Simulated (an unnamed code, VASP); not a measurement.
## Two plane-wave programs on SiGe

Contents of INCAR:

```
PREC = Accurate ; ENCUT = 520
EDIFF = 1E-7 ; ISMEAR = 0
SIGMA = 0.03 ; LREAL = False
LASPH = True ; NELM = 100
ALGO = Normal ; ISIF = 2
LWAVE = False ; LCHARG = False
NBANDS = 26
```

Contents of KPOINTS:

```
Automatic mesh
0
Gamma
  12 12 6
```

POSCAR

```
SiGe
1.0
    3.5419095569      0.0000000000      0.0000000000
   -1.7709547785      3.0673836542      0.0000000000
    0.0000000000      0.0000000000      7.0218356966
Si Ge
2 2
Direct
    0.6666666667      0.3333333333      0.8745031008
    0.3333333333      0.6666666667      0.3745031008
    0.6666666667      0.3333333333      0.5004958992
    0.3333333333      0.6666666667      0.0004958992
```

Input for the unnamed code:

```yaml
crystal:
  lattice:
    - [3.5419095569, 0.0, 0.0]
    - [-1.7709547785, 3.0673836542, 0.0]
    - [0.0, 0.0, 7.0218356966]
  atoms:
    - { symbol: Si, position: [0.6666666667, 0.3333333333, 0.8745031008] }
    - { symbol: Si, position: [0.3333333333, 0.6666666667, 0.3745031008] }
    - { symbol: Ge, position: [0.6666666667, 0.3333333333, 0.5004958992] }
    - { symbol: Ge, position: [0.3333333333, 0.6666666667, 0.0004958992] }
basis:
  ecutwfc: 420
kpoints:
  mp_grid: { grid: [12, 12, 6] }
hamiltonian:
  xc: lda
  pseudopotentials: { kind: paw, paw: { folder: soft_1 } }
scf:
  occupations: { method: gaussian, width: 0.03 }
output:
  forces: true
  stress: true
  eigenvalues: true
```

Alike in both runs: task single point; functional LDA; k mesh 12 × 12 × 6; occupations gaussian, width 0.03 eV; no spin polarisation.

|  | VASP | unnamed code |
| --- | --- | --- |
| version | VASP 6.6.1 | unnamed code |
| potentials or method | VASP PAW LDA potentials, release 64 (Si, Ge_d), cutoff 520 eV | scalar-relativistic, plane waves, PAW |
| valence electrons in the cell | 36 | 36 |

|  | VASP | unnamed code | unnamed code less VASP |
| --- | --- | --- | --- |
| gap on the k mesh at the Fermi level (eV) | none | none | - |
| pressure (GPa) | 13.3 | 13.1 | -0.13 |
| traceless stress, the component that is largest in VASP (GPa) | -23.49 | -23.37 | +0.119 |
| rms of the force components (eV/Å) | 0.975 | 0.969 | -0.0064 |

LDA's correlation is that of Perdew and Zunger in VASP and of Perdew and Wang (1992) in the unnamed code. Atom by atom the forces differ by 0.006 eV/Å (rms over components). A gap of «none» marks a metal or a gap that the smearing closes.

Time and hardware:

- unnamed code: 26 s of wall time on 1 thread of an Arm Neoverse N1, started by `dft run input.yaml --threads 1 --pin off --max-ram 2048MiB --backend cpu --events-out ev --progress --plain --runs-dir out`.

Each time is that of a single run on a host shared with other jobs, which can slow it. A run may also have computed things that aren't shown. The unnamed code was a development build.
